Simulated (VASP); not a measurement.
Write the native input for VASP 6.6.1 that does the following.

```
Task                   : single point
Functional             : PBE
Potentials or basis    : VASP PAW PBE potentials, release 64 (Pb_d, Si, Se, Zr_sv)
Cutoff                 : 520 eV
k mesh                 : 4 × 4 × 2
Occupations            : fermi-dirac, width 0.05 eV
Spin                   : no spin polarisation
Dipole correction      : no
Further INCAR settings : ALGO = Normal; EDIFF = 1e-07; NBANDS = 36
```

The structure of Zr2SiPbSe2 (a cell with a defect) lies in POSCAR:

```
Zr2SiPbSe2
1.0
    3.7580960000     -0.0111930000      0.0426530000
   -0.0111930000      3.9970120000      0.0639480000
    0.0983940000      0.1475180000      8.3711460000
Pb Si Se Zr
1 1 2 2
Direct
    1.0108906054      0.9583555787      0.0034243293
    0.4680625517      0.4105254664      0.0233450050
    0.5952931974     -0.0285456828      0.6329095680
    0.9947755739      0.5149516345      0.3761890798
    0.4224701656     -0.0199115440      0.2759892951
    0.0886220464      0.4282023069      0.7449001992
```

The input as run:

INCAR

```
ALGO     = Normal         # electronic algorithm
EDIFF    = 1E-7           # SCF threshold, eV
ENCUT    = 520            # plane-wave cutoff, eV
GGA      = PE             # functional
ISIF     = 2              # what is computed and relaxed
ISMEAR   = -1             # smearing method
LASPH    = T              # aspherical terms in the spheres
LCHARG   = T              # write CHGCAR
LELF     = T              # ELF
LREAL    = F              # projectors in reciprocal space
LVHAR    = T            
LWAVE    = F              # write WAVECAR
NBANDS   = 36             # bands
NELM     = 100            # most SCF steps
PREC     = Accurate       # precision mode
SIGMA    = 0.05           # smearing width, eV
```

KPOINTS

```
k-points
0
Gamma
  4 4 2
```

Potentials or basis: VASP PAW PBE potentials, release 64 (Pb_d, Si, Se, Zr_sv).

The run is started by

```console
$ cat potpaw_PBE.64/Pb_d/POTCAR potpaw_PBE.64/Si/POTCAR potpaw_PBE.64/Se/POTCAR potpaw_PBE.64/Zr_sv/POTCAR > POTCAR
$ mpirun -np 1 vasp_std > vasp.out
```

Results of the run:

```
Pressure               : 5.5 GPa
Largest force          : 2.864 eV/Å
Band gap on the k mesh : zero (band 27 reaches 8.52 eV, above the bottom of band 28 at 8.22 eV)
```

Caveat: the k points lie up to 0.42 Å⁻¹ apart; spin-orbit coupling is left out, which moves the levels of the heavy elements.

It took 92 s on 1 thread of Intel(R) Xeon(R) Platinum 8259CL CPU @ 2.50GHz (Skylake/Cascade Lake), with other jobs on the host, peak memory 0.28 GiB.
